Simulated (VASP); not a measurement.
# ScSi2 (P6/mmm) in VASP: a series of runs

ScSi2 is run at these levels: PBE; tasks: single point, relaxation of cell and atoms.

All numbers are computed with VASP 6.6.1; they aren't measurements. Logs are shortened: lines on timing, memory, paths and dates and some standing lists are left out, and cuts for length are marked.

## 1. The cell of the first run

Symmetry: P6/mmm, No. 191, hexagonal system. The conventional cell has a = 3.660 Å, b = 3.660 Å, c = 3.870 Å, α = 90.00°, β = 90.00°, γ = 120.00°. Within 3.9 Å of Sc (site symmetry 6/mmm) lie 12 Si at 2.87 Å and 8 Sc at 3.66 to 3.87 Å. Within 2.9 Å of Si (site symmetry -6m2) lie 3 Si at 2.11 Å and 6 Sc at 2.87 Å.

## 2. Single point, PBE

File INCAR:

```
SYSTEM = ScSi2
ALGO = Normal
EDIFF = 1E-6
ENCUT = 500
GGA = PE
GGA_COMPAT = .False.
ISIF = 2
ISMEAR = 0
LASPH = .True.
LCHARG = .False.
LREAL = .False.
LWAVE = .False.
NBANDS = 16
NELM = 120
PREC = Accurate
SIGMA = 0.1
```

File KPOINTS:

```
k-points
0
Gamma
  6 6 4
  0 0 0
```

File POSCAR:

```
ScSi2
1.0
    3.6599990000      0.0000000000      0.0000000000
   -1.8299990000      3.1696520000      0.0000000000
    0.0000000000      0.0000000000      3.8700000000
Sc Si
1 2
Direct
    0.0000000000      0.0000000000      0.0000000000
    0.3333330000      0.6666670000      0.5000000000
    0.6666670000      0.3333330000      0.5000000000
```

Potentials or basis: VASP PAW PBE potentials, release 64 (Sc_sv, Si).

Command:

```
$ cat potpaw_PBE.64/Sc_sv/POTCAR potpaw_PBE.64/Si/POTCAR > POTCAR
$ mpirun -np 1 vasp_std > vasp.out
```

OUTCAR:

```text
SYSTEM = ScSi2
   EDIFF = 1E-6
   ENCUT = 500
   GGA = PE
   ISIF = 2
   ISMEAR = 0
   LASPH = .True.
   LREAL = .False.
   NELM = 120
   PREC = Accurate

 ion  position               nearest neighbor table
   1  0.000  0.000  0.000-   2 2.87   3 2.87   2 2.87   3 2.87   2 2.87   2 2.87   3 2.87   3 2.87
                             3 2.87   3 2.87   2 2.87   2 2.87
   2  0.333  0.667  0.500-   3 2.11   3 2.11   3 2.11   1 2.87   1 2.87   1 2.87   1 2.87   1 2.87
                             1 2.87
   3  0.667  0.333  0.500-   2 2.11   2 2.11   2 2.11   1 2.87   1 2.87   1 2.87   1 2.87   1 2.87
                             1 2.87

  LATTYP: Found a hexagonal cell.
 ALAT       =     3.6599990000
 C/A-ratio  =     1.0573773381

  Lattice vectors:

 A1 = (   3.6599990000,   0.0000000000,   0.0000000000)
 A2 = (  -1.8299990000,   3.1696520000,   0.0000000000)
 A3 = (   0.0000000000,   0.0000000000,   3.8700000000)

Analysis of symmetry for initial positions (statically):
=====================================================================
 Subroutine PRICEL returns:
 Original cell was already a primitive cell.

 Routine SETGRP: Setting up the symmetry group for a
 hexagonal supercell.

 Subroutine GETGRP returns: Found 24 space group operations
 (whereof 24 operations were pure point group operations)
 out of a pool of 24 trial point group operations.

The static configuration has the point symmetry D_6h.

Analysis of symmetry for dynamics (positions and initial velocities):
=====================================================================
 Subroutine PRICEL returns:
 Original cell was already a primitive cell.

 Routine SETGRP: Setting up the symmetry group for a
 hexagonal supercell.

 Subroutine GETGRP returns: Found 24 space group operations
 (whereof 24 operations were pure point group operations)
 out of a pool of 24 trial point group operations.

The dynamic configuration has the point symmetry D_6h.

 Subroutine INISYM returns: Found 24 space group operations
 (whereof 24 operations are pure point group operations),
 and found     1 'primitive' translations

----------------------------------------------------------------------------------------

                                     Primitive cell

  volume of cell :      44.8956

  direct lattice vectors                    reciprocal lattice vectors
     3.659999000  0.000000000  0.000000000     0.273224118  0.157745981  0.000000000
    -1.829999000  3.169652000  0.000000000     0.000000000  0.315492048  0.000000000
     0.000000000  0.000000000  3.870000000     0.000000000  0.000000000  0.258397933

  length of vectors
     3.659999000  3.659998653  3.870000000     0.315492018  0.315492048  0.258397933

  position of ions in fractional coordinates (direct lattice)
     0.000000000  0.000000000  0.000000000
     0.333333000  0.666667000  0.500000000
     0.666667000  0.333333000  0.500000000

  ion indices of the primitive-cell ions
   primitive index   ion index
                 1           1
                 2           2
                 3           3

----------------------------------------------------------------------------------------

 KPOINTS: k-points

Automatic generation of k-mesh.
 Grid dimensions read from file:
 generate k-points for:    6    6    4

 Generating k-lattice:

  Cartesian coordinates                     Fractional coordinates (reciprocal lattice)
     0.045537353  0.026290997  0.000000000     0.166666667  0.000000000  0.000000000
     0.000000000  0.052582008  0.000000000     0.000000000  0.166666667  0.000000000
     0.000000000  0.000000000  0.064599483     0.000000000  0.000000000  0.250000000

  Length of vectors
     0.052582003  0.052582008  0.064599483

  Shift w.r.t. Gamma in fractional coordinates (k-lattice)
     0.000000000  0.000000000  0.000000000

 Subroutine IBZKPT returns following result:
 ===========================================

 Found     21 irreducible k-points:

 Following reciprocal coordinates:
            Coordinates               Weight
  0.000000  0.000000  0.000000      1.000000
  0.166667  0.000000  0.000000      6.000000
  0.333333  0.000000  0.000000      6.000000
  0.500000  0.000000  0.000000      3.000000
  0.166667  0.166667  0.000000      6.000000
  0.333333  0.166667  0.000000     12.000000
[... 13 lines left out ...]
  0.333333  0.166667  0.500000     12.000000
  0.333333  0.333333  0.500000      2.000000
   k-points           NKPTS =     21   k-points in BZ     NKDIM =     21   number of bands    NBANDS=     16
   number of dos      NEDOS =    301   number of ions     NIONS =      3
   total plane-waves  NPLWV =  21952
   dimension x,y,z NGX =    28 NGY =   28 NGZ =   28
   dimension x,y,z NGXF=    56 NGYF=   56 NGZF=   56
   ions per type =               1   2
   NGX,Y,Z   is equivalent  to a cutoff of  12.72, 12.72, 12.03 a.u.
   NGXF,Y,Z  is equivalent  to a cutoff of  25.44, 25.44, 24.06 a.u.
 SYSTEM =  ScSi2
   PREC   = accura    normal or accurate (medium, high low for compatibility)
   ISTART =      0    job   : 0-new  1-cont  2-samecut
   ICHARG =      2    charge: 1-file 2-atom 10-const
   ISPIN  =      1    spin polarized calculation?
   LNONCOLLINEAR =      F non collinear calculations
   LSORBIT =      F    spin-orbit coupling
   LASPH  =      T    aspherical Exc in radial PAW
   ENCUT  =  500.0 eV  36.75 Ry    6.06 a.u.   6.67  6.67  7.06*2*pi/ulx,y,z
   NELM   =    120;   NELMIN=  2; NELMDL= -5     # of ELM steps
   EDIFF  = 0.1E-05   stopping-criterion for ELM
   LREAL  =      F    real-space projection
   EDIFFG = 0.1E-04   stopping-criterion for IOM
   NSW    =      0    number of steps for IOM
   IBRION =     -1    ionic relax: 0-MD 1-quasi-New 2-CG
   NFREE  =      0    steps in history (QN), initial steepest desc. (CG)
   ISIF   =      2    stress and relaxation
   ISYM   =      2    0-nonsym 1-usesym 2-fastsym
   POTIM  = 0.5000    time-step for ionic-motion
   TEBEG  =    0.0;   TEEND  =   0.0 temperature during run
   PSTRESS=    0.0 pullay stress
   NELECT =      19.0000    total number of electrons
   NUPDOWN=      -1.0000    fix difference up-down
   EMIN   =  10.00;   EMAX   =-10.00  energy-range for DOS
   EFERMI =   0.00;   METHOD = LEGACY
   ISMEAR =     0;   SIGMA  =   0.10  broadening in eV -4-tet -1-fermi 0-gaus
   EFERMI_NEDOS =   21; number of points for ismear=-14 and -15
   IALGO  =     38    algorithm
   IMIX   =      4    mixing-type and parameters
     AMIX     =   0.40;   BMIX     =  1.00
     AMIX_MAG =   1.60;   BMIX_MAG =  1.00
  volume/ion in A,a.u.               =      14.97       100.99
  Fermi-wavevector in a.u.,A,eV,Ry     =   1.229112  2.322685 20.554550  1.510717
  Thomas-Fermi vector in A             =   2.364012
   LORBIT       =      0    0 simple, 1 ext, 2 COOP (PROOUT), +10 PAW based schemes
   GGA     = PE    functional components
   LHFCALC =     F    Hartree Fock is set to
   AEXX    =    0.0000 exact exchange contribution
   IVDW    =     0    specifies the selected vdW correction
   LEPSILON=     F    determine dielectric tensor
   LRPA    =     F    only Hartree local field effects (RPA)
 non-spin polarized calculation
 Gauss-broadening in eV      SIGMA  =   0.10
  energy-cutoff  :      500.00
  volume of cell :       44.90
 maximum number of plane-waves:      1178
 NGX is ok and might be reduce to    28

 number of electron      18.9999998 magnetization

 Free energy of the ion-electron system (eV)
  ---------------------------------------------------
  ext. energy  EPLUGINS =         0.00000000
  ---------------------------------------------------
  free energy    TOTEN  =       -17.39723121 eV

  energy without entropy =      -17.39068675  energy(sigma->0) =      -17.39395898

 E-fermi :   9.4490     XC(G=0): -11.2384

 val. band max:        9.4109686599   @ k =   0.0000   0.0000   0.2500
 cond. band min:       9.5264313111   @ k =   0.1667   0.0000   0.0000
 fundamental gap:      0.1154626512
 Fermi energy:         9.4490451599

 k-point     1 :       0.0000    0.0000    0.0000
  band No.  band energies     occupation
      1     -40.3149      2.00000
      2     -19.0248      2.00000
      3     -18.9475      2.00000
      4     -18.9475      2.00000
      5      -4.6514      2.00000
      6       5.6526      2.00000
[... 8 lines left out ...]
     15      11.9149      0.00000
     16      11.9149      0.00000

 k-point     2 :       0.1667    0.0000    0.0000
  band No.  band energies     occupation
      1     -40.3122      2.00000
      2     -19.0195      2.00000
      3     -18.9800      2.00000
      4     -18.9549      2.00000
      5      -4.2489      2.00000
      6       4.0120      2.00000
[... 8 lines left out ...]
     15      12.3543      0.00000
     16      12.8325      0.00000

 k-point     3 :       0.3333    0.0000    0.0000
  band No.  band energies     occupation
      1     -40.3068      2.00000
      2     -19.0439      2.00000
      3     -19.0091      2.00000
      4     -18.9695      2.00000
      5      -3.0940      2.00000
      6       1.3449      2.00000
[... 8 lines left out ...]
     15      13.9984      0.00000
     16      14.2290      0.00000

 k-point     4 :       0.5000    0.0000    0.0000
  band No.  band energies     occupation
      1     -40.3041      2.00000
      2     -19.0754      2.00000
      3     -19.0038      2.00000
      4     -18.9768      2.00000
      5      -1.7180      2.00000
      6      -0.5766      2.00000
[... 8 lines left out ...]
     15      12.3215      0.00000
     16      14.8765      0.00000
[... 267 lines left out ...]
 k-point    19 :       0.1667    0.1667    0.5000
  band No.  band energies     occupation
      1     -40.3053      2.00000
      2     -19.0765      2.00000
      3     -19.0114      2.00000
      4     -18.9655      2.00000
      5      -2.8493      2.00000
      6       2.7349      2.00000
[... 8 lines left out ...]
     15      13.8691      0.00000
     16      14.1434      0.00000

 k-point    20 :       0.3333    0.1667    0.5000
  band No.  band energies     occupation
      1     -40.3014      2.00000
      2     -19.0631      2.00000
      3     -19.0463      2.00000
      4     -18.9859      2.00000
      5      -1.7557      2.00000
      6       0.7060      2.00000
[... 8 lines left out ...]
     15      12.4529      0.00000
     16      13.1727      0.00000

 k-point    21 :       0.3333    0.3333    0.5000
  band No.  band energies     occupation
      1     -40.3001      2.00000
      2     -19.0586      2.00000
      3     -19.0253      2.00000
      4     -19.0253      2.00000
      5      -0.5406      2.00000
      6      -0.5406      2.00000
[... 8 lines left out ...]
     15      12.4325      0.00000
     16      13.5433      0.00000

------------------------ aborting loop because EDIFF is reached ----------------------------------------

  FORCE on cell =-STRESS in cart. coord.  units (eV):
  Direction    XX          YY          ZZ          XY          YZ          ZX
  --------------------------------------------------------------------------------------
  -------------------------------------------------------------------------------------
  Total       10.4392448     10.4392441     -0.0133881      0.0000016     -0.0000000      0.0000000
  in kB      372.5427789    372.5427526     -0.4777791      0.0000588     -0.0000000      0.0000000
  external PRESSURE =     248.2025841 kB  Pullay stress =       0.0000000 kB

 VOLUME and BASIS-vectors are now :
 -----------------------------------------------------------------------------
  energy-cutoff  :      500.00
  volume of cell :       44.90
      direct lattice vectors                 reciprocal lattice vectors
     3.659999000  0.000000000  0.000000000     0.273224118  0.157745981  0.000000000
    -1.829999000  3.169652000  0.000000000     0.000000000  0.315492048  0.000000000
     0.000000000  0.000000000  3.870000000     0.000000000  0.000000000  0.258397933

 POSITION                                       TOTAL-FORCE (eV/Angst)
 -----------------------------------------------------------------------------------
      0.00000      0.00000      0.00000         0.000000     -0.000000      0.000000
     -0.00000      2.11310      1.93500        -0.000000      0.000000      0.000000
      1.83000      1.05655      1.93500         0.000000     -0.000000     -0.000000
 -----------------------------------------------------------------------------------
    total drift:                               -0.000000     -0.000000      0.000000

  FREE ENERGIE OF THE ION-ELECTRON SYSTEM (eV)
  ---------------------------------------------------
  free  energy   TOTEN  =       -17.3972312114 eV

  energy  without entropy=      -17.3906867548  energy(sigma->0) =      -17.39395898
```

Wall time 10 s (1 thread of Intel Xeon 8481C, shared host); peak memory 0.15 GiB.

Results:

| Property | Result |
| --- | --- |
| Free energy | -17.3972 eV |
| Pressure | 24.8 GPa |
| Band gap on the k mesh | zero (an odd number of electrons rules out a gap without spin polarisation) |

Stress tensor (GPa, compression positive):
```
37.25  0.00  0.00
 0.00 37.25  0.00
 0.00  0.00 -0.05
```

Levels at points of the mesh, in eV from the Fermi level:
| k point | band 6 | band 7 | band 8 | band 9 | band 10 | band 11 | band 12 | band 13 |
| --- | --- | --- | --- | --- | --- | --- | --- | --- |
| (0.00, 0.00, 0.00) | -3.80 | -3.69 | -3.69 | -2.29 | 0.85 | 0.85 | 0.95 | 1.45 |
| (0.50, 0.00, 0.00) | -10.03 | -4.75 | -3.45 | -2.97 | 0.25 | 0.57 | 2.05 | 2.27 |
| (0.00, 0.00, 0.50) | -7.56 | -2.83 | -2.83 | -1.33 | -1.33 | 0.12 | 0.12 | 1.52 |
| (0.50, 0.00, 0.50) | -9.11 | -5.19 | -4.53 | -4.06 | -0.57 | 1.80 | 2.48 | 2.94 |

Caveat: the k points lie up to 0.41 Å⁻¹ apart, too coarse for converged energies and pressures of a metal; an odd number of electrons without spin polarisation forces a metal; a magnetic or distorted state may lie lower.

## 3. Relaxation of cell and atoms, PBE

File INCAR:

```
PREC = Accurate ; ENCUT = 500
EDIFF = 1E-7 ; ISMEAR = 0
SIGMA = 0.1 ; LREAL = F
LASPH = T ; NELM = 120
ALGO = Normal ; ISIF = 3
LWAVE = F ; LCHARG = F
GGA = PE ; IBRION = 2
NSW = 60 ; EDIFFG = -0.04
GGA_COMPAT = F ; NELMIN = 4
```

File KPOINTS:

```
regular mesh
0
Gamma
  6 6 4
```

POSCAR is that of step 2.

Potentials or basis: VASP PAW PBE potentials, release 64 (Sc_sv, Si).

Command:

```
$ cat potpaw_PBE.64/Sc_sv/POTCAR potpaw_PBE.64/Si/POTCAR > POTCAR
$ mpirun -np 1 vasp_std > vasp.out
```

It took 2 min on 1 thread of AMD EPYC (Zen 3), shared host; peak memory 0.13 GiB.

It converged, with:

- Free energy: -18.2113 eV
- Relaxed volume: 16.93 Å³/atom
- Relaxed cell: a = 4.020 Å, b = 4.020 Å, c = 3.628 Å, α = 90.00°, β = 90.00°, γ = 120.00°
- Space group after relaxing (to 0.1 Å): P6/mmm (No. 191)
- Energy gained by relaxing: 271.4 meV/atom
- Ionic steps: 12
- Pressure after relaxing: 0.1 GPa
- Band gap on the k mesh: zero (an odd number of electrons rules out a gap without spin polarisation)

Stress tensor (GPa, compression positive):
```
0.01 0.00 0.00
0.00 0.01 0.00
0.00 0.00 0.13
```

The path:
```csv
step,energy change (eV),largest force (eV/Å),pressure (GPa),volume (Å³)
1,0.0000,0.0000,24.83,44.90
2,-0.3633,0.0000,-11.79,61.23
3,-0.7685,0.0000,-2.19,53.03
4,-0.7689,0.0000,-1.84,52.86
5,-0.7688,0.0000,-1.50,52.69
6,-0.7974,0.0000,-0.39,51.60
7,-0.8036,0.0000,0.39,51.00
8,-0.8059,0.0000,2.33,49.78
9,-0.8068,0.0000,1.42,50.34
10,-0.8070,0.0000,1.68,50.18
11,-0.8115,0.0000,-0.82,51.13
12,-0.8141,0.0000,0.05,50.79
```

Final structure:
```xyz
3
Lattice="4.0205 0.0000 0.0000 -2.0102 3.4818 0.0000 0.0000 0.0000 3.6283" Properties=species:S:1:pos:R:3 pbc="T T T"
Sc    0.0000    0.0000    0.0000
Si    0.0000    2.3212    1.8141
Si    2.0102    1.1606    1.8141
```

Levels at points of the mesh, in eV from the Fermi level:
```tsv
k point	band 6	band 7	band 8	band 9	band 10	band 11	band 12	band 13
(0.00, 0.00, 0.00)	-3.67	-3.67	-1.71	-1.20	-1.18	0.62	0.62	1.68
(0.50, 0.00, 0.00)	-9.13	-4.35	-2.78	-1.69	1.18	1.65	1.66	1.93
(0.00, 0.00, 0.50)	-6.56	-2.47	-2.47	-1.38	-1.38	0.21	0.21	0.40
(0.50, 0.00, 0.50)	-7.91	-4.56	-4.12	-3.57	-0.48	2.09	2.33	2.95
```

Caveat: the k points lie up to 0.43 Å⁻¹ apart in the final cell, too coarse for converged energies and pressures of a metal; an odd number of electrons without spin polarisation forces a metal; a magnetic or distorted state may lie lower.

The gap in the log of VASP goes by the Fermi energy; the results here count the filled bands.